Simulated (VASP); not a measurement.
Set up this calculation in VASP 6.6.1, as the native input.

* Task: single point
* Functional: r2SCAN
* Potentials or basis: VASP PAW PBE potentials, release 64 (Re, Pt)
* Cutoff: 660 eV
* k mesh: 4 × 4 × 4
* Occupations: fermi-dirac, width 0.1 eV
* Spin: no spin polarisation
* Dipole correction: no
* Further INCAR settings: ALGO = Normal; EDIFF = 1e-06; NBANDS = 26

RePt3:

```xyz
4
Lattice="4.5008 0.0000 0.0000 0.0000 4.5008 0.0000 0.0000 0.0000 4.5008" Properties=species:S:1:pos:R:3 pbc="T T T"
Re    0.0000    0.0000    0.0000
Pt    2.2504    0.0000    0.0000
Pt    0.0000    2.2504    0.0000
Pt    0.0000    0.0000    2.2504
```

These files were run (other wordings do the same):

POSCAR

```
RePt3
1.0
    4.5008210000      0.0000000000      0.0000000000
    0.0000000000      4.5008210000      0.0000000000
    0.0000000000      0.0000000000      4.5008210000
Re Pt
1 3
Direct
    0.0000000000      0.0000000000      0.0000000000
    0.5000000000      0.0000000000      0.0000000000
    0.0000000000      0.5000000000      0.0000000000
    0.0000000000      0.0000000000      0.5000000000
```

INCAR.step1

```
  ALGO = Normal
  EDIFF = 1E-5
  ENCUT = 660
  GGA = PE
  GGA_COMPAT = False
  ISMEAR = -1
  LASPH = True
  LCHARG = False
  LREAL = False
  LWAVE = True
  NBANDS = 26
  NELM = 120
  PREC = Accurate
  SIGMA = 0.1
```

INCAR.step2

```
  ALGO = Normal
  EDIFF = 1E-6
  ENCUT = 660
  GGA_COMPAT = False
  ISIF = 2
  ISMEAR = -1
  ISTART = 1
  LASPH = True
  LCHARG = True
  LELF = True
  LMIXTAU = True
  LREAL = False
  LVHAR = True
  LWAVE = False
  METAGGA = R2SCAN
  NBANDS = 26
  NELM = 120
  PREC = Accurate
  SIGMA = 0.1
```

KPOINTS

```
k-points
0
Gamma
  4 4 4
```

Potentials or basis: VASP PAW PBE potentials, release 64 (Re, Pt).

The run is started by

```console
$ cat potpaw_PBE.64/Re/POTCAR potpaw_PBE.64/Pt/POTCAR > POTCAR
$ cp INCAR.step1 INCAR
$ mpirun -np 1 vasp_std > vasp.out
$ cp INCAR.step2 INCAR
$ mpirun -np 1 vasp_std > vasp.out
```

It gave:

The pressure is 32.1 GPa. The band gap on the k mesh is zero (an odd number of electrons rules out a gap without spin polarisation).

Caveat: the cell stands under pressure; the PAW data sets were made with another functional, which shifts forces and pressure a little; spin-orbit coupling is left out, which moves the levels of the heavy elements.

Run time: 4.6 min on 1 thread of Intel Xeon 8481C (shared host), peak memory 0.27 GiB.
